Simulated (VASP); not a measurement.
A run of VASP 6.6.1 is set up as follows.

INCAR

```
SYSTEM = Zr
PREC     = Accurate       ! precision mode
ENCUT    = 400            ! plane-wave cutoff, eV
EDIFF    = 1E-6           ! SCF threshold, eV
ISMEAR   = -1             ! smearing method
SIGMA    = 0.03           ! smearing width, eV
LREAL    = .FALSE.        ! projectors in reciprocal space
LASPH    = .TRUE.         ! aspherical terms in the spheres
NELM     = 120            ! most SCF steps
ALGO     = Normal         ! electronic algorithm
ISIF     = 2              ! what is computed and relaxed
LWAVE    = .FALSE.        ! write WAVECAR
LCHARG   = .TRUE.         ! write CHGCAR
LDIPOL   = .TRUE.       
IDIPOL   = 3            
DIPOL    = 0.5 0.5 0.500
GGA      = PE             ! functional
LELF     = .TRUE.         ! ELF
LVHAR    = .TRUE.       
LVACPOTAV= .TRUE.       
NBANDS   = 12             ! bands
EFIELD   = -0.2         
GGA_COMPAT= .FALSE.      
NELMDL   = -8
```

KPOINTS

```
Automatic mesh
0
G
  15 15 1
  0 0 0
```

POSCAR

```
Zr
1.0
    2.7946604051      0.0000000000      0.0000000000
    0.0000000000      2.7946604051      0.0000000000
    0.0000000000      0.0000000000     16.0000000000
Zr
1
Direct
    0.0000000000      0.0000000000      0.5000000000
```

Potentials or basis: VASP PAW PBE potentials, release 64 (Zr_sv).

Command:

```console
$ cat potpaw_PBE.64/Zr_sv/POTCAR > POTCAR
$ mpirun -np 1 vasp_std > vasp.out
```

Task: Estimate the band gap on the k mesh.

Result: Zero (bands 6 and 7 overlap by 0.68 eV).

The PBE single point behind this took 33 s of wall time on one MPI rank of Intel Xeon (Emerald Rapids). The host was shared with other jobs.
